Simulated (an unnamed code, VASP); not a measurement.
# W2Se in VASP and in the unnamed code

```xyz
3
Lattice="3.6732 0.0000 0.0000 0.0000 3.6732 0.0000 0.0000 0.0000 4.2673" Properties=species:S:1:pos:R:3 pbc="T T T"
W     1.8366    0.0000    0.0000
W     0.0000    1.8366    0.0000
Se    0.0000    0.0000    2.1336
```

Alike in both runs: functional PBE; k mesh 5 × 5 × 5; occupations gaussian, width 0.2 eV; no spin polarisation.

The unnamed code relaxed the structure, and its values are those at the end. VASP's run is a single point on that final structure, the one shown.

|  | VASP | unnamed code |
| --- | --- | --- |
| version | VASP 6.6.1 | unnamed code |
| potentials or method | VASP PAW PBE potentials, release 64 (W_sv, Se) | scalar-relativistic, plane waves, PAW |
| plane-wave cutoff (eV) | 500 | 420 |
| valence electrons in the cell | 34 | 44 |

VASP gave:

* gap on the k mesh at the Fermi level (eV): none
* pressure (GPa): 0.6

Which values does the unnamed code return?

gap on the k mesh at the Fermi level (eV): none; pressure (GPa): 0.1.

A gap of «none» marks a metal or a gap that the smearing closes. With one functional, cell and mesh, what is left measures potentials, basis and numerics. VASP's potentials hold 34 valence electrons a cell and the unnamed code's 44, so a difference there can come from the potentials and not from the codes.

Neither program's run includes spin-orbit coupling.

Time and hardware:

- unnamed code: 24 s of wall time on 1 thread of an Intel Xeon at 2.7 GHz, started by `dft run input.yaml --threads 1 --pin off --max-ram 2560MiB --backend cpu --events-out ev --progress --plain --runs-dir out`.

Each time is that of a single run on a host shared with other jobs, which can slow it. The unnamed code's time covers its whole relaxation, of 6 steps. The unnamed code was a development build. These times show the scale of the cost.
